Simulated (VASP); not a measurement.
# PtS2 in VASP: single point with PBEsol

Aim: the single point of PtS2 with PBEsol.

Everything below comes from runs of VASP 6.6.1. Logs are shortened: lines on timing, memory, paths and dates and some standing lists are left out, and cuts for length are marked.

## (1) The cell of the first run

The cell holds a sheet with vacuum, 3 atoms: a = 3.536 Å, b = 3.536 Å, c = 28.720 Å, α = 90.00°, β = 90.00°, γ = 120.00°.

## (2) Single point, PBEsol

Contents of INCAR:

```
  PREC = Accurate
  ENCUT = 400
  EDIFF = 1E-6
  ISMEAR = 0
  SIGMA = 0.03
  LREAL = False
  LASPH = True
  NELM = 120
  ALGO = Normal
  ISIF = 2
  LWAVE = False
  LCHARG = True
  LDIPOL = True
  IDIPOL = 3
  DIPOL = 0.5 0.5 0.287
  GGA = PS
  LELF = True
  LVHAR = True
  LVACPOTAV = True
  NBANDS = 18
  GGA_COMPAT = False
  NELMDL = -8
```

Contents of KPOINTS:

```
Automatic mesh
0
Gamma
  12 12 1
```

Contents of POSCAR:

```
PtS2
1.0
    3.5358413736      0.0000000000      0.0000000000
   -1.7679206868      3.0621284533      0.0000000000
    0.0000000000      0.0000000000     28.7200000024
S Pt
2 1
Direct
    0.3333333333      0.6666666667      0.2441927293
    0.6666666667      0.3333333333      0.3289270478
    0.0000000000      0.0000000000      0.2865598886
```

Potentials or basis: VASP PAW PBE potentials, release 64 (S, Pt).

The run is started by

```console
cat potpaw_PBE.64/S/POTCAR potpaw_PBE.64/Pt/POTCAR > POTCAR
mpirun -np 1 vasp_std > vasp.out
```

OUTCAR:

```text
PREC = Accurate
   ENCUT = 400
   EDIFF = 1E-6
   ISMEAR = 0
   LREAL = False
   LASPH = True
   NELM = 120
   ISIF = 2
   GGA = PS
   NELMDL = -8

 ion  position               nearest neighbor table
   1  0.333  0.667  0.244-   3 2.38   3 2.38   3 2.38
   2  0.667  0.333  0.329-   3 2.38   3 2.38   3 2.38
   3  0.000  0.000  0.287-   2 2.38   2 2.38   2 2.38   1 2.38   1 2.38   1 2.38

  LATTYP: Found a hexagonal cell.
 ALAT       =     3.5358413736
 C/A-ratio  =     8.1225363267

  Lattice vectors:

 A1 = (   3.5358413736,   0.0000000000,   0.0000000000)
 A2 = (  -1.7679206868,   3.0621284533,   0.0000000000)
 A3 = (   0.0000000000,   0.0000000000,  28.7200000024)

Analysis of symmetry for initial positions (statically):
=====================================================================
 Subroutine PRICEL returns:
 Original cell was already a primitive cell.

 Routine SETGRP: Setting up the symmetry group for a
 hexagonal supercell.

 Subroutine GETGRP returns: Found 12 space group operations
 (whereof  6 operations were pure point group operations)
 out of a pool of 24 trial point group operations.

The static configuration has the point symmetry C_3v.
 The point group associated with its full space group is D_3d.

Analysis of symmetry for dynamics (positions and initial velocities):
=====================================================================
 Subroutine PRICEL returns:
 Original cell was already a primitive cell.

 Routine SETGRP: Setting up the symmetry group for a
 hexagonal supercell.

 Subroutine GETGRP returns: Found 12 space group operations
 (whereof  6 operations were pure point group operations)
 out of a pool of 24 trial point group operations.

The dynamic configuration has the point symmetry C_3v.
 The point group associated with its full space group is D_3d.

 Subroutine INISYM returns: Found 12 space group operations
 (whereof  6 operations are pure point group operations),
 and found     1 'primitive' translations

----------------------------------------------------------------------------------------

                                     Primitive cell

  volume of cell :     310.9572

  direct lattice vectors                    reciprocal lattice vectors
     3.535841374  0.000000000  0.000000000     0.282818117  0.163285116  0.000000000
    -1.767920687  3.062128453  0.000000000     0.000000000  0.326570232  0.000000000
     0.000000000  0.000000000 28.720000002     0.000000000  0.000000000  0.034818942

  length of vectors
     3.535841374  3.535841374 28.720000002     0.326570232  0.326570232  0.034818942

  position of ions in fractional coordinates (direct lattice)
     0.333333333  0.666666667  0.244192729
     0.666666667  0.333333333  0.328927048
     0.000000000  0.000000000  0.286559889

  ion indices of the primitive-cell ions
   primitive index   ion index
                 1           1
                 2           2
                 3           3

----------------------------------------------------------------------------------------

 KPOINTS: Automatic mesh

Automatic generation of k-mesh.
 Grid dimensions read from file:
 generate k-points for:   12   12    1

 Generating k-lattice:

  Cartesian coordinates                     Fractional coordinates (reciprocal lattice)
     0.023568176  0.013607093  0.000000000     0.083333333  0.000000000  0.000000000
     0.000000000  0.027214186  0.000000000     0.000000000  0.083333333  0.000000000
     0.000000000  0.000000000  0.034818942     0.000000000  0.000000000  1.000000000

  Length of vectors
     0.027214186  0.027214186  0.034818942

  Shift w.r.t. Gamma in fractional coordinates (k-lattice)
     0.000000000  0.000000000  0.000000000

 Subroutine IBZKPT returns following result:
 ===========================================

 Found     19 irreducible k-points:

 Following reciprocal coordinates:
            Coordinates               Weight
  0.000000  0.000000  0.000000      1.000000
  0.083333  0.000000  0.000000      6.000000
  0.166667  0.000000  0.000000      6.000000
  0.250000  0.000000  0.000000      6.000000
  0.333333  0.000000  0.000000      6.000000
  0.416667  0.000000  0.000000      6.000000
[... 11 lines left out ...]
  0.333333  0.250000  0.000000     12.000000
  0.333333  0.333333  0.000000      2.000000
   k-points           NKPTS =     19   k-points in BZ     NKDIM =     19   number of bands    NBANDS=     18
   number of dos      NEDOS =    301   number of ions     NIONS =      3
   total plane-waves  NPLWV = 110592
   dimension x,y,z NGX =    24 NGY =   24 NGZ =  192
   dimension x,y,z NGXF=    48 NGYF=   48 NGZF=  384
   ions per type =               2   1
   NGX,Y,Z   is equivalent  to a cutoff of  11.28, 11.28, 11.11 a.u.
   NGXF,Y,Z  is equivalent  to a cutoff of  22.57, 22.57, 22.23 a.u.
 SYSTEM =  unknown system
   PREC   = accura    normal or accurate (medium, high low for compatibility)
   ISTART =      0    job   : 0-new  1-cont  2-samecut
   ICHARG =      2    charge: 1-file 2-atom 10-const
   ISPIN  =      1    spin polarized calculation?
   LNONCOLLINEAR =      F non collinear calculations
   LSORBIT =      F    spin-orbit coupling
   LASPH  =      T    aspherical Exc in radial PAW
   ENCUT  =  400.0 eV  29.40 Ry    5.42 a.u.   5.77  5.77 46.84*2*pi/ulx,y,z
   NELM   =    120;   NELMIN=  2; NELMDL= -8     # of ELM steps
   EDIFF  = 0.1E-05   stopping-criterion for ELM
   LREAL  =      F    real-space projection
   EDIFFG = 0.1E-04   stopping-criterion for IOM
   NSW    =      0    number of steps for IOM
   IBRION =     -1    ionic relax: 0-MD 1-quasi-New 2-CG
   NFREE  =      0    steps in history (QN), initial steepest desc. (CG)
   ISIF   =      2    stress and relaxation
   ISYM   =      2    0-nonsym 1-usesym 2-fastsym
   POTIM  = 0.5000    time-step for ionic-motion
   TEBEG  =    0.0;   TEEND  =   0.0 temperature during run
   PSTRESS=    0.0 pullay stress
   NELECT =      22.0000    total number of electrons
   NUPDOWN=      -1.0000    fix difference up-down
   EMIN   =  10.00;   EMAX   =-10.00  energy-range for DOS
   EFERMI =   0.00;   METHOD = LEGACY
   ISMEAR =     0;   SIGMA  =   0.03  broadening in eV -4-tet -1-fermi 0-gaus
   EFERMI_NEDOS =   21; number of points for ismear=-14 and -15
   IALGO  =     38    algorithm
   IMIX   =      4    mixing-type and parameters
     AMIX     =   0.40;   BMIX     =  1.00
     AMIX_MAG =   1.60;   BMIX_MAG =  1.00
  volume/ion in A,a.u.               =     103.65       699.48
  Fermi-wavevector in a.u.,A,eV,Ry     =   0.677094  1.279522  6.237673  0.458456
  Thomas-Fermi vector in A             =   1.754601
   LORBIT       =      0    0 simple, 1 ext, 2 COOP (PROOUT), +10 PAW based schemes
   GGA     = PS    functional components
   LHFCALC =     F    Hartree Fock is set to
   AEXX    =    0.0000 exact exchange contribution
   IVDW    =     0    specifies the selected vdW correction
   LEPSILON=     F    determine dielectric tensor
   LRPA    =     F    only Hartree local field effects (RPA)
 non-spin polarized calculation
 Gauss-broadening in eV      SIGMA  =   0.03
  energy-cutoff  :      400.00
  volume of cell :      310.96
 maximum number of plane-waves:      5681
 NGX is ok and might be reduce to    24

 dipolmoment           0.000000      0.000000     -0.000000 electrons x Angstroem

 number of electron      21.9999993 magnetization

 dipolmoment           0.000000      0.000000      0.000000 electrons x Angstroem

 Free energy of the ion-electron system (eV)
  ---------------------------------------------------
  ext. energy  EPLUGINS =         0.00000000
  ---------------------------------------------------
  free energy    TOTEN  =       -16.93890891 eV

  energy without entropy =      -16.93890891  energy(sigma->0) =      -16.93890891

 E-fermi :  -3.9877     XC(G=0):  -2.3437

 val. band max:       -4.1906631294   @ k =   0.1667   0.1667   0.0000
 cond. band min:      -2.3965387045   @ k =   0.2500   0.0000   0.0000
 fundamental gap:      1.7941244248
 Fermi energy:        -3.9876666290

 k-point     1 :       0.0000    0.0000    0.0000
  band No.  band energies     occupation
      1     -18.4197      2.00000
      2     -16.0333      2.00000
      3      -9.9739      2.00000
      4      -9.9739      2.00000
      5      -9.5748      2.00000
      6      -7.1976      2.00000
[... 10 lines left out ...]
     17       2.1382      0.00000
     18       2.5683      0.00000

 k-point     2 :       0.0833    0.0000    0.0000
  band No.  band energies     occupation
      1     -18.3291      2.00000
      2     -16.0566      2.00000
      3      -9.9629      2.00000
      4      -9.9169      2.00000
      5      -9.4939      2.00000
      6      -7.3347      2.00000
[... 10 lines left out ...]
     17       2.2709      0.00000
     18       2.6990      0.00000

 k-point     3 :       0.1667    0.0000    0.0000
  band No.  band energies     occupation
      1     -18.0679      2.00000
      2     -16.1207      2.00000
      3      -9.9140      2.00000
      4      -9.7638      2.00000
      5      -9.2649      2.00000
      6      -7.7809      2.00000
[... 10 lines left out ...]
     17       2.6733      0.00000
     18       2.9268      0.00000

 k-point     4 :       0.2500    0.0000    0.0000
  band No.  band energies     occupation
      1     -17.6723      2.00000
      2     -16.2075      2.00000
      3      -9.8331      2.00000
      4      -9.5725      2.00000
      5      -8.9985      2.00000
      6      -8.3814      2.00000
[... 10 lines left out ...]
     17       3.1905      0.00000
     18       3.4720      0.00000

 k-point     5 :       0.3333    0.0000    0.0000
  band No.  band energies     occupation
      1     -17.2179      2.00000
      2     -16.2878      2.00000
      3     -10.0186      2.00000
      4      -9.4284      2.00000
      5      -9.0353      2.00000
      6      -8.2921      2.00000
[... 10 lines left out ...]
     17       3.6457      0.00000
     18       3.9923      0.00000

 k-point     6 :       0.4167    0.0000    0.0000
  band No.  band energies     occupation
      1     -16.8456      2.00000
      2     -16.3225      2.00000
      3     -10.5432      2.00000
      4      -9.3694      2.00000
      5      -8.7300      2.00000
      6      -8.0440      2.00000
[... 10 lines left out ...]
     17       4.3082      0.00000
     18       4.9582      0.00000

 k-point     7 :       0.5000    0.0000    0.0000
  band No.  band energies     occupation
      1     -16.7139      2.00000
      2     -16.3109      2.00000
      3     -10.7851      2.00000
      4      -9.3586      2.00000
      5      -8.3754      2.00000
      6      -8.1444      2.00000
[... 10 lines left out ...]
     17       4.9606      0.00000
     18       5.5479      0.00000

 k-point     8 :       0.0833    0.0833    0.0000
  band No.  band energies     occupation
      1     -18.1530      2.00000
      2     -16.1004      2.00000
      3      -9.9284      2.00000
      4      -9.8154      2.00000
      5      -9.3397      2.00000
      6      -7.5274      2.00000
[... 10 lines left out ...]
     17       2.7355      0.00000
     18       3.0003      0.00000
[... 124 lines left out ...]
     17       4.2956      0.00000
     18       4.3604      0.00000

 k-point    15 :       0.3333    0.1667    0.0000
  band No.  band energies     occupation
      1     -16.6912      2.00000
      2     -16.3563      2.00000
      3     -10.2777      2.00000
      4      -9.4929      2.00000
      5      -8.6836      2.00000
      6      -7.9702      2.00000
[... 10 lines left out ...]
     17       4.6969      0.00000
     18       5.2392      0.00000

 k-point    16 :       0.4167    0.1667    0.0000
  band No.  band energies     occupation
      1     -16.5771      2.00000
      2     -16.3421      2.00000
      3     -10.4757      2.00000
      4      -9.4870      2.00000
      5      -8.5244      2.00000
      6      -7.9333      2.00000
[... 10 lines left out ...]
     17       4.9585      0.00000
     18       5.1468      0.00000

 k-point    17 :       0.2500    0.2500    0.0000
  band No.  band energies     occupation
      1     -16.6824      2.00000
      2     -16.3724      2.00000
      3      -9.9908      2.00000
      4      -9.5215      2.00000
      5      -8.9315      2.00000
      6      -8.0391      2.00000
[... 10 lines left out ...]
     17       5.1574      0.00000
     18       5.1660      0.00000

 k-point    18 :       0.3333    0.2500    0.0000
  band No.  band energies     occupation
      1     -16.4764      2.00000
      2     -16.3803      2.00000
      3     -10.1010      2.00000
      4      -9.5396      2.00000
      5      -9.0571      2.00000
      6      -7.8379      2.00000
[... 10 lines left out ...]
     17       5.2036      0.00000
     18       5.6554      0.00000

 k-point    19 :       0.3333    0.3333    0.0000
  band No.  band energies     occupation
      1     -16.3917      2.00000
      2     -16.3917      2.00000
      3      -9.7608      2.00000
      4      -9.5598      2.00000
      5      -9.5598      2.00000
      6      -7.7439      2.00000
[... 10 lines left out ...]
     17       5.2340      0.00000
     18       5.2989      0.00000

------------------------ aborting loop because EDIFF is reached ----------------------------------------

  FORCE on cell =-STRESS in cart. coord.  units (eV):
  Direction    XX          YY          ZZ          XY          YZ          ZX
  --------------------------------------------------------------------------------------
  -------------------------------------------------------------------------------------
  Total       -0.1435795     -0.1435795     -0.0941845     -0.0000000      0.0000000      0.0000000
  in kB       -0.7397798     -0.7397798     -0.4852769     -0.0000000      0.0000000      0.0000000
  external PRESSURE =      -0.6549455 kB  Pullay stress =       0.0000000 kB

 VOLUME and BASIS-vectors are now :
 -----------------------------------------------------------------------------
  energy-cutoff  :      400.00
  volume of cell :      310.96
      direct lattice vectors                 reciprocal lattice vectors
     3.535841374  0.000000000  0.000000000     0.282818117  0.163285116  0.000000000
    -1.767920687  3.062128453  0.000000000     0.000000000  0.326570232  0.000000000
     0.000000000  0.000000000 28.720000002     0.000000000  0.000000000  0.034818942

 POSITION                                       TOTAL-FORCE (eV/Angst)
 -----------------------------------------------------------------------------------
     -0.00000      2.04142      7.01322         0.000000     -0.000000      0.021237
      1.76792      1.02071      9.44678        -0.000000      0.000000     -0.021237
      0.00000      0.00000      8.23000         0.000000     -0.000000     -0.000000
 -----------------------------------------------------------------------------------
    total drift:                               -0.000000      0.000000      0.000019

  FREE ENERGIE OF THE ION-ELECTRON SYSTEM (eV)
  ---------------------------------------------------
  free  energy   TOTEN  =       -16.9389089145 eV

  energy  without entropy=      -16.9389089145  energy(sigma->0) =      -16.93890891

 vacuum level on the upper side and lower side of the slab         2.148         2.148
```

It took 95 s on 1 thread of Intel Xeon (Emerald Rapids), shared host; peak memory 0.34 GiB.

What came out:

```
Free energy            : -16.9389 eV
Largest force          : 0.021 eV/Å
Band gap on the k mesh : 1.79 eV (least direct gap 1.95 eV)
```

Forces in eV/Å, atoms in the order of the input:
```
S    0.000  0.000  0.021
S    0.000  0.000 -0.021
Pt   0.000  0.000  0.000
```

Levels at points of the mesh, in eV from the valence-band top:
| k point | band 9 | band 10 | band 11 | band 12 | band 13 | band 14 |
| --- | --- | --- | --- | --- | --- | --- |
| (0.00, 0.00, 0.00) | -0.72 | -0.28 | -0.28 | 3.32 | 3.32 | 5.48 |
| (0.50, 0.00, 0.00) | -2.11 | -1.75 | -1.45 | 2.92 | 3.08 | 5.54 |

Caveat: the PAW data sets were made with another functional, which shifts forces and pressure a little; spin-orbit coupling is left out, which moves the levels of the heavy elements.
